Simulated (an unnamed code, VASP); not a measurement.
## Hf3H in VASP and in the unnamed code

INCAR

```
ALGO = Normal
EDIFF = 1E-6
EDIFFG = -0.04
ENCUT = 600
GGA = PE
IBRION = 2
ISIF = 3
ISMEAR = 0
LASPH = T
LCHARG = F
LREAL = F
LWAVE = F
NELM = 60
NSW = 90
PREC = Accurate
SIGMA = 0.1
```

Contents of KPOINTS:

```
k-points
0
Gamma
  4 4 4
```

File POSCAR:

```
Hf3H
1.0
    3.9852675140      0.0000000000      0.0000000000
    0.0000000000      3.9852675140      0.0000000000
    0.0000000000      0.0000000000      3.9852675140
Hf H
3 1
Direct
    0.0000000000      0.5000000000      0.5000000000
    0.5000000000      0.0000000000      0.5000000000
    0.5000000000      0.5000000000      0.0000000000
    0.0000000000      0.0000000000      0.0000000000
```

Input for the unnamed code:

```yaml
crystal:
  lattice:
    - [3.985267514, 0.0, 0.0]
    - [0.0, 3.985267514, 0.0]
    - [0.0, 0.0, 3.985267514]
  atoms:
    - { symbol: Hf, position: [0.0, 0.5, 0.5] }
    - { symbol: Hf, position: [0.5, 0.0, 0.5] }
    - { symbol: Hf, position: [0.5, 0.5, 0.0] }
    - { symbol: H, position: [0.0, 0.0, 0.0] }
basis:
  ecutwfc: 420
kpoints:
  mp_grid: { grid: [4, 4, 4] }
hamiltonian:
  xc: pbe
scf:
  occupations: { method: gaussian, width: 0.1 }
  lower_state_search: "off"
output:
  forces: true
  stress: true
  eigenvalues: true
relax:
  adjacent_minimum: "off"
  f_tol: 0.04
  max_steps: 70
  cell: { stress_tol: 0.4 }
```

Alike in both runs: task relaxation of cell and atoms; functional PBE; k mesh 4 × 4 × 4; occupations gaussian, width 0.1 eV; no spin polarisation.

```csv
,VASP,unnamed code
version,VASP 6.6.1,unnamed code
potentials or method,"VASP PAW PBE potentials, release 64 (Hf_pv, H), cutoff 600 eV","scalar-relativistic, plane waves, PAW"
valence electrons in the cell,31,79
```

The unnamed code gave:

* gap on the k mesh at the Fermi level, each at its own relaxed structure (eV): none
* relaxed volume (Å³/atom): 18.97
* relaxed length of the cell vector where the two differ most in proportion (Å): 4.234

Task: What did VASP give for the same quantities?

Result: gap on the k mesh at the Fermi level, each at its own relaxed structure (eV): none; relaxed volume (Å³/atom): 18.92; relaxed length of the cell vector where the two differ most in proportion (Å): 4.230.

A gap of «none» marks a metal or a gap that the smearing closes. VASP's potentials hold 31 valence electrons a cell and the unnamed code's 79, so a difference there can come from the potentials and not from the codes.

The k mesh is coarse, so the values compare programs but aren't converged. Neither program's run includes spin-orbit coupling. Noted on VASP's run: the volume moved by over 15 %.

Run times:

|  | VASP | unnamed code |
| --- | --- | --- |
| wall time | not given | 12 s |
| run on | 1 core | 1 thread |
| processor | AMD EPYC 9R45 (Zen 5) | Arm Neoverse V1 |
| launch command | `mpirun -np 1 vasp_std > vasp.out` | `dft run input.yaml --threads 1 --pin off --max-ram 2560MiB --backend cpu --events-out ev --progress --plain --runs-dir out` |

Each run was timed once on a host shared with other jobs, which can slow it. The unnamed code's time covers its whole relaxation, of 5 steps. The unnamed code was a development build. These times show the scale of the cost.
